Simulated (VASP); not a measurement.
# Rb3Sr2P3 (Pm-3m) in VASP: single point with PBE

Aim: the single point of Rb3Sr2P3 with PBE.

Everything below comes from runs of VASP 6.6.1. Logs are shortened: lines on timing, memory, paths and dates and some standing lists are left out, and cuts for length are marked.

## 1. The cell of the first run

It takes space group Pm-3m (No. 221, cubic). The conventional cell has a = 6.623 Å, b = 6.623 Å, c = 6.623 Å, α = 90.00°, β = 90.00°, γ = 90.00°. Within 4.4 Å of Rb (site symmetry 4/mmm) lie 2 Sr at 3.31 Å and 4 P at 3.31 Å. Sr (site symmetry m-3m) has 6 P at 3.31 Å within 4.4 Å. Sr (site symmetry m-3m) has 6 Rb at 3.31 Å within 4.4 Å. Within 4.4 Å of P (site symmetry 4/mmm) lie 4 Rb at 3.31 Å and 2 Sr at 3.31 Å.

The cell was generated, and may not be a known phase.

## 2. Single point, PBE

INCAR

```
  PREC = Accurate
  ENCUT = 500
  EDIFF = 1E-6
  ISMEAR = 0
  SIGMA = 0.2
  LREAL = F
  LASPH = T
  NELM = 120
  ALGO = Normal
  ISIF = 2
  LWAVE = F
  LCHARG = F
  GGA = PE
  NBANDS = 41
  GGA_COMPAT = F
```

KPOINTS

```
Automatic mesh
0
Gamma
  3 3 3
```

POSCAR

```
Rb3Sr2P3
1.0
    6.6234211863      0.0000000000      0.0000000000
    0.0000000000      6.6234211863      0.0000000000
    0.0000000000      0.0000000000      6.6234211863
Rb Sr P
3 2 3
Direct
    0.0000000000      0.5000000000      0.5000000000
    0.5000000000      0.0000000000      0.5000000000
    0.5000000000      0.5000000000      0.0000000000
    0.0000000000      0.0000000000      0.0000000000
    0.5000000000      0.5000000000      0.5000000000
    0.5000000000      0.0000000000      0.0000000000
    0.0000000000      0.5000000000      0.0000000000
    0.0000000000      0.0000000000      0.5000000000
```

Potentials or basis: VASP PAW PBE potentials, release 64 (Rb_sv, Sr_sv, P).

Started as:

```bash
$ cat potpaw_PBE.64/Rb_sv/POTCAR potpaw_PBE.64/Sr_sv/POTCAR potpaw_PBE.64/P/POTCAR > POTCAR
$ mpirun -np 1 vasp_std > vasp.out
```

OUTCAR:

```text
PREC = Accurate
   ENCUT = 500
   EDIFF = 1E-6
   ISMEAR = 0
   LREAL = F
   LASPH = T
   NELM = 120
   ISIF = 2
   GGA = PE

 ion  position               nearest neighbor table
   1  0.000  0.500  0.500-   5 3.31   7 3.31   8 3.31   7 3.31   8 3.31   5 3.31   3 4.68   4 4.68
                             2 4.68   2 4.68   4 4.68   3 4.68   4 4.68   2 4.68   3 4.68   4 4.68
   2  0.500  0.000  0.500-   5 3.31   6 3.31   8 3.31   6 3.31   5 3.31   8 3.31   3 4.68   4 4.68
                             1 4.68   1 4.68   3 4.68   3 4.68   3 4.68   1 4.68   4 4.68   4 4.68
   3  0.500  0.500  0.000-   5 3.31   6 3.31   7 3.31   5 3.31   6 3.31   7 3.31   1 4.68   2 4.68
                             1 4.68   2 4.68   4 4.68   2 4.68   2 4.68   1 4.68   4 4.68   4 4.68
   4  0.000  0.000  0.000-   6 3.31   7 3.31   8 3.31   8 3.31   7 3.31   6 3.31   1 4.68   2 4.68
                             1 4.68   1 4.68   3 4.68   2 4.68   1 4.68   2 4.68   3 4.68   3 4.68
   5  0.500  0.500  0.500-   1 3.31   2 3.31   3 3.31   3 3.31   2 3.31   1 3.31
   6  0.500  0.000  0.000-   2 3.31   3 3.31   4 3.31   2 3.31   3 3.31   4 3.31
   7  0.000  0.500  0.000-   1 3.31   3 3.31   4 3.31   1 3.31   4 3.31   3 3.31
   8  0.000  0.000  0.500-   1 3.31   2 3.31   4 3.31   4 3.31   1 3.31   2 3.31

  LATTYP: Found a simple cubic cell.
 ALAT       =     6.6234211863

  Lattice vectors:

 A1 = (   6.6234211863,   0.0000000000,   0.0000000000)
 A2 = (   0.0000000000,   6.6234211863,   0.0000000000)
 A3 = (   0.0000000000,   0.0000000000,   6.6234211863)

Analysis of symmetry for initial positions (statically):
=====================================================================
 Subroutine PRICEL returns:
 Original cell was already a primitive cell.

 Routine SETGRP: Setting up the symmetry group for a
 simple cubic supercell.

 Subroutine GETGRP returns: Found 48 space group operations
 (whereof 48 operations were pure point group operations)
 out of a pool of 48 trial point group operations.

The static configuration has the point symmetry O_h .

Analysis of symmetry for dynamics (positions and initial velocities):
=====================================================================
 Subroutine PRICEL returns:
 Original cell was already a primitive cell.

 Routine SETGRP: Setting up the symmetry group for a
 simple cubic supercell.

 Subroutine GETGRP returns: Found 48 space group operations
 (whereof 48 operations were pure point group operations)
 out of a pool of 48 trial point group operations.

The dynamic configuration has the point symmetry O_h .

 Subroutine INISYM returns: Found 48 space group operations
 (whereof 48 operations are pure point group operations),
 and found     1 'primitive' translations

----------------------------------------------------------------------------------------

                                     Primitive cell

  volume of cell :     290.5676

  direct lattice vectors                    reciprocal lattice vectors
     6.623421186  0.000000000  0.000000000     0.150979376  0.000000000  0.000000000
     0.000000000  6.623421186  0.000000000     0.000000000  0.150979376  0.000000000
     0.000000000  0.000000000  6.623421186     0.000000000  0.000000000  0.150979376

  length of vectors
     6.623421186  6.623421186  6.623421186     0.150979376  0.150979376  0.150979376

  position of ions in fractional coordinates (direct lattice)
     0.000000000  0.500000000  0.500000000
     0.500000000  0.000000000  0.500000000
     0.500000000  0.500000000  0.000000000
     0.000000000  0.000000000  0.000000000
     0.500000000  0.500000000  0.500000000
     0.500000000  0.000000000  0.000000000
     0.000000000  0.500000000  0.000000000
     0.000000000  0.000000000  0.500000000

  ion indices of the primitive-cell ions
   primitive index   ion index
                 1           1
                 2           2
                 3           3
                 4           4
                 5           5
                 6           6
                 7           7
                 8           8

----------------------------------------------------------------------------------------

 KPOINTS: Automatic mesh

Automatic generation of k-mesh.
 Grid dimensions read from file:
 generate k-points for:    3    3    3

 Generating k-lattice:

  Cartesian coordinates                     Fractional coordinates (reciprocal lattice)
     0.050326459  0.000000000  0.000000000     0.333333333  0.000000000  0.000000000
     0.000000000  0.050326459  0.000000000     0.000000000  0.333333333  0.000000000
     0.000000000  0.000000000  0.050326459     0.000000000  0.000000000  0.333333333

  Length of vectors
     0.050326459  0.050326459  0.050326459

  Shift w.r.t. Gamma in fractional coordinates (k-lattice)
     0.000000000  0.000000000  0.000000000

 Subroutine IBZKPT returns following result:
 ===========================================

 Found      4 irreducible k-points:

 Following reciprocal coordinates:
            Coordinates               Weight
  0.000000  0.000000  0.000000      1.000000
  0.333333  0.000000  0.000000      6.000000
  0.333333  0.333333  0.000000     12.000000
  0.333333  0.333333  0.333333      8.000000
   k-points           NKPTS =      4   k-points in BZ     NKDIM =      4   number of bands    NBANDS=     41
   number of dos      NEDOS =    301   number of ions     NIONS =      8
   total plane-waves  NPLWV = 110592
   dimension x,y,z NGX =    48 NGY =   48 NGZ =   48
   dimension x,y,z NGXF=    96 NGYF=   96 NGZF=   96
   ions per type =               3   2   3
   NGX,Y,Z   is equivalent  to a cutoff of  12.05, 12.05, 12.05 a.u.
   NGXF,Y,Z  is equivalent  to a cutoff of  24.10, 24.10, 24.10 a.u.
 SYSTEM =  unknown system
   PREC   = accura    normal or accurate (medium, high low for compatibility)
   ISTART =      0    job   : 0-new  1-cont  2-samecut
   ICHARG =      2    charge: 1-file 2-atom 10-const
   ISPIN  =      1    spin polarized calculation?
   LNONCOLLINEAR =      F non collinear calculations
   LSORBIT =      F    spin-orbit coupling
   LASPH  =      T    aspherical Exc in radial PAW
   ENCUT  =  500.0 eV  36.75 Ry    6.06 a.u.  12.08 12.08 12.08*2*pi/ulx,y,z
   NELM   =    120;   NELMIN=  2; NELMDL= -5     # of ELM steps
   EDIFF  = 0.1E-05   stopping-criterion for ELM
   LREAL  =      F    real-space projection
   EDIFFG = 0.1E-04   stopping-criterion for IOM
   NSW    =      0    number of steps for IOM
   IBRION =     -1    ionic relax: 0-MD 1-quasi-New 2-CG
   NFREE  =      0    steps in history (QN), initial steepest desc. (CG)
   ISIF   =      2    stress and relaxation
   ISYM   =      2    0-nonsym 1-usesym 2-fastsym
   POTIM  = 0.5000    time-step for ionic-motion
   TEBEG  =    0.0;   TEEND  =   0.0 temperature during run
   PSTRESS=    0.0 pullay stress
   NELECT =      62.0000    total number of electrons
   NUPDOWN=      -1.0000    fix difference up-down
   EMIN   =  10.00;   EMAX   =-10.00  energy-range for DOS
   EFERMI =   0.00;   METHOD = LEGACY
   ISMEAR =     0;   SIGMA  =   0.20  broadening in eV -4-tet -1-fermi 0-gaus
   EFERMI_NEDOS =   21; number of points for ismear=-14 and -15
   IALGO  =     38    algorithm
   IMIX   =      4    mixing-type and parameters
     AMIX     =   0.40;   BMIX     =  1.00
     AMIX_MAG =   1.60;   BMIX_MAG =  1.00
  volume/ion in A,a.u.               =      36.32       245.11
  Fermi-wavevector in a.u.,A,eV,Ry     =   0.978265  1.848652 13.020799  0.957002
  Thomas-Fermi vector in A             =   2.109027
   LORBIT       =      0    0 simple, 1 ext, 2 COOP (PROOUT), +10 PAW based schemes
   GGA     = PE    functional components
   LHFCALC =     F    Hartree Fock is set to
   AEXX    =    0.0000 exact exchange contribution
   IVDW    =     0    specifies the selected vdW correction
   LEPSILON=     F    determine dielectric tensor
   LRPA    =     F    only Hartree local field effects (RPA)
 non-spin polarized calculation
 Gauss-broadening in eV      SIGMA  =   0.20
  energy-cutoff  :      500.00
  volume of cell :      290.57
 maximum number of plane-waves:      7389
   NGX = 25   NGY = 25   NGZ = 25

 number of electron      62.0000008 magnetization

 Free energy of the ion-electron system (eV)
  ---------------------------------------------------
  ext. energy  EPLUGINS =         0.00000000
  ---------------------------------------------------
  free energy    TOTEN  =       -19.42044074 eV

  energy without entropy =      -19.20935153  energy(sigma->0) =      -19.31489614

 E-fermi :   1.5186     XC(G=0):  -8.0064

 val. band max:        1.4297194684   @ k =   0.3333   0.3333   0.0000
 cond. band min:       1.6996660087   @ k =   0.3333   0.0000   0.0000
 fundamental gap:      0.2699465403
 Fermi energy:         1.5186346735

 k-point     1 :       0.0000    0.0000    0.0000
  band No.  band energies     occupation
      1     -36.8606      2.00000
      2     -33.0653      2.00000
      3     -25.6682      2.00000
      4     -25.6568      2.00000
      5     -25.6568      2.00000
      6     -18.8668      2.00000
[... 33 lines left out ...]
     40       4.8112      0.00000
     41       4.8113      0.00000

 k-point     2 :       0.3333    0.0000    0.0000
  band No.  band energies     occupation
      1     -36.8605      2.00000
      2     -33.0653      2.00000
      3     -25.6668      2.00000
      4     -25.6615      2.00000
      5     -25.6567      2.00000
      6     -18.8667      2.00000
[... 33 lines left out ...]
     40       4.7606      0.00000
     41       4.8989      0.00000

 k-point     3 :       0.3333    0.3333    0.0000
  band No.  band energies     occupation
      1     -36.8605      2.00000
      2     -33.0653      2.00000
      3     -25.6661      2.00000
      4     -25.6630      2.00000
      5     -25.6592      2.00000
      6     -18.8665      2.00000
[... 33 lines left out ...]
     40       4.4381      0.00000
     41       4.8858      0.00000

 k-point     4 :       0.3333    0.3333    0.3333
  band No.  band energies     occupation
      1     -36.8604      2.00000
      2     -33.0653      2.00000
      3     -25.6657      2.00000
      4     -25.6629      2.00000
      5     -25.6629      2.00000
      6     -18.8445      2.00000
[... 33 lines left out ...]
     40       4.7018      0.00000
     41       4.7018      0.00000

------------------------ aborting loop because EDIFF is reached ----------------------------------------

  FORCE on cell =-STRESS in cart. coord.  units (eV):
  Direction    XX          YY          ZZ          XY          YZ          ZX
  --------------------------------------------------------------------------------------
  -------------------------------------------------------------------------------------
  Total        0.8985222      0.8985222      0.8985222     -0.0000000      0.0000000     -0.0000000
  in kB        4.9544137      4.9544137      4.9544137     -0.0000000      0.0000000     -0.0000000
  external PRESSURE =       4.9544137 kB  Pullay stress =       0.0000000 kB

 VOLUME and BASIS-vectors are now :
 -----------------------------------------------------------------------------
  energy-cutoff  :      500.00
  volume of cell :      290.57
      direct lattice vectors                 reciprocal lattice vectors
     6.623421186  0.000000000  0.000000000     0.150979376  0.000000000  0.000000000
     0.000000000  6.623421186  0.000000000     0.000000000  0.150979376  0.000000000
     0.000000000  0.000000000  6.623421186     0.000000000  0.000000000  0.150979376

 POSITION                                       TOTAL-FORCE (eV/Angst)
 -----------------------------------------------------------------------------------
      0.00000      3.31171      3.31171         0.000000      0.000000      0.000000
      3.31171      0.00000      3.31171         0.000000      0.000000      0.000000
      3.31171      3.31171      0.00000         0.000000      0.000000      0.000000
      0.00000      0.00000      0.00000         0.000000      0.000000      0.000000
      3.31171      3.31171      3.31171         0.000000      0.000000      0.000000
      3.31171      0.00000      0.00000         0.000000      0.000000      0.000000
      0.00000      3.31171      0.00000         0.000000      0.000000      0.000000
      0.00000      0.00000      3.31171         0.000000      0.000000      0.000000
 -----------------------------------------------------------------------------------
    total drift:                                0.000000      0.000000     -0.000000

  FREE ENERGIE OF THE ION-ELECTRON SYSTEM (eV)
  ---------------------------------------------------
  free  energy   TOTEN  =       -19.4204407427 eV

  energy  without entropy=      -19.2093515299  energy(sigma->0) =      -19.31489614
```

Wall time 68 s (1 thread of Intel Xeon (Emerald Rapids), shared host); peak memory 0.35 GiB.

Results:

- Free energy: -19.4204 eV
- Pressure: 0.5 GPa
- Band gap on the k mesh: zero (bands 31 and 32 overlap by 0.53 eV)

The gap in the log of VASP goes by the Fermi energy; the results here count the filled bands.